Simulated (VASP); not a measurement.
Co:

```
CELL_PARAMETERS angstrom
0.00000 1.79397 1.79397
1.79397 0.00000 1.79397
1.79397 1.79397 0.00000
ATOMIC_POSITIONS crystal
Co 0.00000 0.00000 0.00000
```

- Program: VASP 6.6.1
- Task: relaxation of cell and atoms
- Functional: LDA
- Potentials or basis: VASP PAW LDA potentials, release 64 (Co)
- Cutoff: 600 eV
- k mesh: 8 × 8 × 8
- Occupations: tetrahedron
- Spin: no spin polarisation

At the start: pressure -37.6 GPa; volume 11.55 Å³/atom.

Q: How do energy, volume and symmetry change on relaxing?

A: Over 7 steps the energy falls by 278.8 meV/atom and the volume is 9.57 Å³/atom (-17.1 %); space group Fm-3m (No. 225, to 0.05 Å).

The path:
| step | energy change (eV) | largest force (eV/Å) | pressure (GPa) | volume (Å³) |
| --- | --- | --- | --- | --- |
| 1 | 0.0000 | 0.0000 | -37.64 | 11.55 |
| 2 | 0.3510 | 0.0000 | 126.45 | 7.58 |
| 3 | -0.2777 | 0.0000 | -3.30 | 9.67 |
| 4 | -0.2787 | 0.0000 | -1.01 | 9.60 |
| 5 | -0.2788 | 0.0000 | 0.18 | 9.56 |
| 6 | -0.2788 | 0.0000 | -0.25 | 9.58 |
| 7 | -0.2788 | 0.0000 | -0.01 | 9.57 |

Final structure:
```cif
data_structure
_symmetry_space_group_name_H-M 'P 1'
_symmetry_Int_Tables_number 1
_cell_length_a 2.3831
_cell_length_b 2.3831
_cell_length_c 2.3831
_cell_angle_alpha 60.000
_cell_angle_beta 60.000
_cell_angle_gamma 60.000
_cell_volume 9.57
loop_
_atom_site_label
_atom_site_type_symbol
_atom_site_fract_x
_atom_site_fract_y
_atom_site_fract_z
_atom_site_occupancy
Co1 Co 0.00000 0.00000 0.00000 1
```

Caveat: the k points lie up to 0.40 Å⁻¹ apart in the final cell; the volume moved by over 15 % at a fixed basis, so the end points are rough; the volume moved by -17 % from the deposited cell, more than functionals usually miss; the run has no spin polarisation; tetrahedron occupations give inexact forces and stress in metals.

Cost: the LDA cell relaxation behind this took 7.6 s of wall time on one MPI rank of AMD EPYC 9R45 (Zen 5). Command: `mpirun -np 1 vasp_std > vasp.out`. The host was shared with other jobs, which can slow a run.
